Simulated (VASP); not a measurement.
# Sn3GeP (Pm-3m) in VASP: further runs

The runs below take Sn3GeP through single point, with PBE.

All numbers are computed with VASP 6.6.1; they aren't measurements. Logs are shortened: lines on timing, memory, paths and dates and some standing lists are left out, and cuts for length are marked.

**1. The cell of the first run**

Symmetry: Pm-3m, No. 221, cubic system. Conventional cell: a = 5.295 Å, b = 5.295 Å, c = 5.295 Å, α = 90.00°, β = 90.00°, γ = 90.00°. Within 3.5 Å of Sn (site symmetry 4/mmm) lie 2 P at 2.65 Å. Within 4.9 Å of Ge (site symmetry m-3m) lie 12 Sn at 3.74 Å and 8 P at 4.59 Å. Within 3.5 Å of P (site symmetry m-3m) lie 6 Sn at 2.65 Å.

**2. Single point, PBE**

The input, INCAR:

```
ALGO     = Normal         # electronic algorithm
EDIFF    = 1E-6           # SCF threshold, eV
ENCUT    = 500            # plane-wave cutoff, eV
GGA      = PE             # functional
GGA_COMPAT= False        
ISIF     = 2              # what is computed and relaxed
ISMEAR   = 0              # smearing method
LASPH    = True           # aspherical terms in the spheres
LCHARG   = False          # write CHGCAR
LREAL    = False          # projectors in reciprocal space
LWAVE    = False          # write WAVECAR
NBANDS   = 38             # bands
NELM     = 120            # most SCF steps
PREC     = Accurate       # precision mode
SIGMA    = 0.2            # smearing width, eV
```

The input, KPOINTS:

```
k-points
0
Gamma
  3 3 3
```

The input, POSCAR:

```
Sn3GeP
1.0
    5.2951521755      0.0000000000      0.0000000000
    0.0000000000      5.2951521755      0.0000000000
    0.0000000000      0.0000000000      5.2951521755
Sn Ge P
3 1 1
Direct
    0.5000000000      0.0000000000      0.5000000000
    0.0000000000      0.5000000000      0.5000000000
    0.5000000000      0.5000000000      0.0000000000
    0.0000000000      0.0000000000      0.0000000000
    0.5000000000      0.5000000000      0.5000000000
```

Potentials or basis: VASP PAW PBE potentials, release 64 (Sn_d, Ge_d, P).

Run with:

```
> cat potpaw_PBE.64/Sn_d/POTCAR potpaw_PBE.64/Ge_d/POTCAR potpaw_PBE.64/P/POTCAR > POTCAR
> mpirun -np 1 vasp_std > vasp.out
```

OUTCAR:

```text
EDIFF = 1E-6
   ENCUT = 500
   GGA = PE
   ISIF = 2
   ISMEAR = 0
   LASPH = True
   LREAL = False
   NELM = 120
   PREC = Accurate

 ion  position               nearest neighbor table
   1  0.500  0.000  0.500-   5 2.65   5 2.65   2 3.74   3 3.74   2 3.74   3 3.74   3 3.74   3 3.74
                             2 3.74   2 3.74
   2  0.000  0.500  0.500-   5 2.65   5 2.65   1 3.74   3 3.74   1 3.74   1 3.74   3 3.74   3 3.74
                             3 3.74   1 3.74
   3  0.500  0.500  0.000-   5 2.65   5 2.65   1 3.74   1 3.74   2 3.74   2 3.74   1 3.74   1 3.74
                             2 3.74   2 3.74
   4  0.000  0.000  0.000-
   5  0.500  0.500  0.500-   1 2.65   2 2.65   3 2.65   3 2.65   1 2.65   2 2.65

  LATTYP: Found a simple cubic cell.
 ALAT       =     5.2951521755

  Lattice vectors:

 A1 = (   5.2951521755,   0.0000000000,   0.0000000000)
 A2 = (   0.0000000000,   5.2951521755,   0.0000000000)
 A3 = (   0.0000000000,   0.0000000000,   5.2951521755)

Analysis of symmetry for initial positions (statically):
=====================================================================
 Subroutine PRICEL returns:
 Original cell was already a primitive cell.

 Routine SETGRP: Setting up the symmetry group for a
 simple cubic supercell.

 Subroutine GETGRP returns: Found 48 space group operations
 (whereof 48 operations were pure point group operations)
 out of a pool of 48 trial point group operations.

The static configuration has the point symmetry O_h .

Analysis of symmetry for dynamics (positions and initial velocities):
=====================================================================
 Subroutine PRICEL returns:
 Original cell was already a primitive cell.

 Routine SETGRP: Setting up the symmetry group for a
 simple cubic supercell.

 Subroutine GETGRP returns: Found 48 space group operations
 (whereof 48 operations were pure point group operations)
 out of a pool of 48 trial point group operations.

The dynamic configuration has the point symmetry O_h .

 Subroutine INISYM returns: Found 48 space group operations
 (whereof 48 operations are pure point group operations),
 and found     1 'primitive' translations

----------------------------------------------------------------------------------------

                                     Primitive cell

  volume of cell :     148.4688

  direct lattice vectors                    reciprocal lattice vectors
     5.295152176  0.000000000  0.000000000     0.188851985  0.000000000  0.000000000
     0.000000000  5.295152176  0.000000000     0.000000000  0.188851985  0.000000000
     0.000000000  0.000000000  5.295152176     0.000000000  0.000000000  0.188851985

  length of vectors
     5.295152176  5.295152176  5.295152176     0.188851985  0.188851985  0.188851985

  position of ions in fractional coordinates (direct lattice)
     0.500000000  0.000000000  0.500000000
     0.000000000  0.500000000  0.500000000
     0.500000000  0.500000000  0.000000000
     0.000000000  0.000000000  0.000000000
     0.500000000  0.500000000  0.500000000

  ion indices of the primitive-cell ions
   primitive index   ion index
                 1           1
                 2           2
                 3           3
                 4           4
                 5           5

----------------------------------------------------------------------------------------

 KPOINTS: k-points

Automatic generation of k-mesh.
 Grid dimensions read from file:
 generate k-points for:    3    3    3

 Generating k-lattice:

  Cartesian coordinates                     Fractional coordinates (reciprocal lattice)
     0.062950662  0.000000000  0.000000000     0.333333333  0.000000000  0.000000000
     0.000000000  0.062950662  0.000000000     0.000000000  0.333333333  0.000000000
     0.000000000  0.000000000  0.062950662     0.000000000  0.000000000  0.333333333

  Length of vectors
     0.062950662  0.062950662  0.062950662

  Shift w.r.t. Gamma in fractional coordinates (k-lattice)
     0.000000000  0.000000000  0.000000000

 Subroutine IBZKPT returns following result:
 ===========================================

 Found      4 irreducible k-points:

 Following reciprocal coordinates:
            Coordinates               Weight
  0.000000  0.000000  0.000000      1.000000
  0.333333  0.000000  0.000000      6.000000
  0.333333  0.333333  0.000000     12.000000
  0.333333  0.333333  0.333333      8.000000
   k-points           NKPTS =      4   k-points in BZ     NKDIM =      4   number of bands    NBANDS=     38
   number of dos      NEDOS =    301   number of ions     NIONS =      5
   total plane-waves  NPLWV =  64000
   dimension x,y,z NGX =    40 NGY =   40 NGZ =   40
   dimension x,y,z NGXF=    80 NGYF=   80 NGZF=   80
   ions per type =               3   1   1
   NGX,Y,Z   is equivalent  to a cutoff of  12.56, 12.56, 12.56 a.u.
   NGXF,Y,Z  is equivalent  to a cutoff of  25.12, 25.12, 25.12 a.u.
 SYSTEM =  unknown system
   PREC   = accura    normal or accurate (medium, high low for compatibility)
   ISTART =      0    job   : 0-new  1-cont  2-samecut
   ICHARG =      2    charge: 1-file 2-atom 10-const
   ISPIN  =      1    spin polarized calculation?
   LNONCOLLINEAR =      F non collinear calculations
   LSORBIT =      F    spin-orbit coupling
   LASPH  =      T    aspherical Exc in radial PAW
   ENCUT  =  500.0 eV  36.75 Ry    6.06 a.u.   9.65  9.65  9.65*2*pi/ulx,y,z
   NELM   =    120;   NELMIN=  2; NELMDL= -5     # of ELM steps
   EDIFF  = 0.1E-05   stopping-criterion for ELM
   LREAL  =      F    real-space projection
   EDIFFG = 0.1E-04   stopping-criterion for IOM
   NSW    =      0    number of steps for IOM
   IBRION =     -1    ionic relax: 0-MD 1-quasi-New 2-CG
   NFREE  =      0    steps in history (QN), initial steepest desc. (CG)
   ISIF   =      2    stress and relaxation
   ISYM   =      2    0-nonsym 1-usesym 2-fastsym
   POTIM  = 0.5000    time-step for ionic-motion
   TEBEG  =    0.0;   TEEND  =   0.0 temperature during run
   PSTRESS=    0.0 pullay stress
   NELECT =      61.0000    total number of electrons
   NUPDOWN=      -1.0000    fix difference up-down
   EMIN   =  10.00;   EMAX   =-10.00  energy-range for DOS
   EFERMI =   0.00;   METHOD = LEGACY
   ISMEAR =     0;   SIGMA  =   0.20  broadening in eV -4-tet -1-fermi 0-gaus
   EFERMI_NEDOS =   21; number of points for ismear=-14 and -15
   IALGO  =     38    algorithm
   IMIX   =      4    mixing-type and parameters
     AMIX     =   0.40;   BMIX     =  1.00
     AMIX_MAG =   1.60;   BMIX_MAG =  1.00
  volume/ion in A,a.u.               =      29.69       200.38
  Fermi-wavevector in a.u.,A,eV,Ry     =   1.217044  2.299880 20.152901  1.481196
  Thomas-Fermi vector in A             =   2.352378
   LORBIT       =      0    0 simple, 1 ext, 2 COOP (PROOUT), +10 PAW based schemes
   GGA     = PE    functional components
   LHFCALC =     F    Hartree Fock is set to
   AEXX    =    0.0000 exact exchange contribution
   IVDW    =     0    specifies the selected vdW correction
   LEPSILON=     F    determine dielectric tensor
   LRPA    =     F    only Hartree local field effects (RPA)
 non-spin polarized calculation
 Gauss-broadening in eV      SIGMA  =   0.20
  energy-cutoff  :      500.00
  volume of cell :      148.47
 maximum number of plane-waves:      3791
 NGX is ok and might be reduce to    40
   NGX = 19   NGY = 19   NGZ = 19

 number of electron      61.0000027 magnetization

 Free energy of the ion-electron system (eV)
  ---------------------------------------------------
  ext. energy  EPLUGINS =         0.00000000
  ---------------------------------------------------
  free energy    TOTEN  =       -18.48662781 eV

  energy without entropy =      -18.37292353  energy(sigma->0) =      -18.42977567

 E-fermi :   4.7271     XC(G=0):  -9.3550

 val. band max:        4.5973284809   @ k =   0.3333   0.3333   0.0000
 cond. band min:       4.7312102859   @ k =   0.0000   0.0000   0.0000
 fundamental gap:      0.1338818050
 Fermi energy:         4.7271408632

 k-point     1 :       0.0000    0.0000    0.0000
  band No.  band energies     occupation
      1     -19.5640      2.00000
      2     -19.5640      2.00000
      3     -19.5640      2.00000
      4     -19.5639      2.00000
      5     -19.5639      2.00000
      6     -16.2239      2.00000
[... 30 lines left out ...]
     37       9.3183      0.00000
     38       9.6747      0.00000

 k-point     2 :       0.3333    0.0000    0.0000
  band No.  band energies     occupation
      1     -19.5640      2.00000
      2     -19.5639      2.00000
      3     -19.5639      2.00000
      4     -19.5638      2.00000
      5     -19.5637      2.00000
      6     -16.2233      2.00000
[... 30 lines left out ...]
     37       8.1174      0.00000
     38       9.7456      0.00000

 k-point     3 :       0.3333    0.3333    0.0000
  band No.  band energies     occupation
      1     -19.5640      2.00000
      2     -19.5639      2.00000
      3     -19.5639      2.00000
      4     -19.5638      2.00000
      5     -19.5636      2.00000
      6     -16.2181      2.00000
[... 30 lines left out ...]
     37       9.3330      0.00000
     38       9.8405      0.00000

 k-point     4 :       0.3333    0.3333    0.3333
  band No.  band energies     occupation
      1     -19.5640      2.00000
      2     -19.5640      2.00000
      3     -19.5640      2.00000
      4     -19.5637      2.00000
      5     -19.5637      2.00000
      6     -16.2183      2.00000
[... 30 lines left out ...]
     37       8.8407      0.00000
     38       9.6311      0.00000

------------------------ aborting loop because EDIFF is reached ----------------------------------------

  FORCE on cell =-STRESS in cart. coord.  units (eV):
  Direction    XX          YY          ZZ          XY          YZ          ZX
  --------------------------------------------------------------------------------------
  -------------------------------------------------------------------------------------
  Total        0.1833679      0.1833679      0.1833679      0.0000000      0.0000000      0.0000000
  in kB        1.9787845      1.9787845      1.9787845      0.0000000      0.0000000      0.0000000
  external PRESSURE =       1.9787845 kB  Pullay stress =       0.0000000 kB

 VOLUME and BASIS-vectors are now :
 -----------------------------------------------------------------------------
  energy-cutoff  :      500.00
  volume of cell :      148.47
      direct lattice vectors                 reciprocal lattice vectors
     5.295152176  0.000000000  0.000000000     0.188851985  0.000000000  0.000000000
     0.000000000  5.295152176  0.000000000     0.000000000  0.188851985  0.000000000
     0.000000000  0.000000000  5.295152176     0.000000000  0.000000000  0.188851985

 POSITION                                       TOTAL-FORCE (eV/Angst)
 -----------------------------------------------------------------------------------
      2.64758      0.00000      2.64758         0.000000      0.000000      0.000000
      0.00000      2.64758      2.64758         0.000000      0.000000      0.000000
      2.64758      2.64758      0.00000         0.000000      0.000000      0.000000
      0.00000      0.00000      0.00000         0.000000      0.000000      0.000000
      2.64758      2.64758      2.64758         0.000000      0.000000      0.000000
 -----------------------------------------------------------------------------------
    total drift:                               -0.000000     -0.000000     -0.000000

  FREE ENERGIE OF THE ION-ELECTRON SYSTEM (eV)
  ---------------------------------------------------
  free  energy   TOTEN  =       -18.4866278051 eV

  energy  without entropy=      -18.3729235348  energy(sigma->0) =      -18.42977567
```

It took 31 s on 1 thread of Intel Xeon 8481C, shared host; peak memory 0.24 GiB.

What came out:

| Item | Value |
| --- | --- |
| Free energy | -18.4866 eV |
| Pressure | 0.2 GPa |
| Band gap on the k mesh | zero (an odd number of electrons rules out a gap without spin polarisation) |

Caveat: the k points lie up to 0.40 Å⁻¹ apart, too coarse for converged energies and pressures of a metal; spin-orbit coupling is left out, which moves the levels of the heavy elements.

(Continued in part 2 of 2.)

The gap in the log of VASP goes by the Fermi energy; the results here count the filled bands.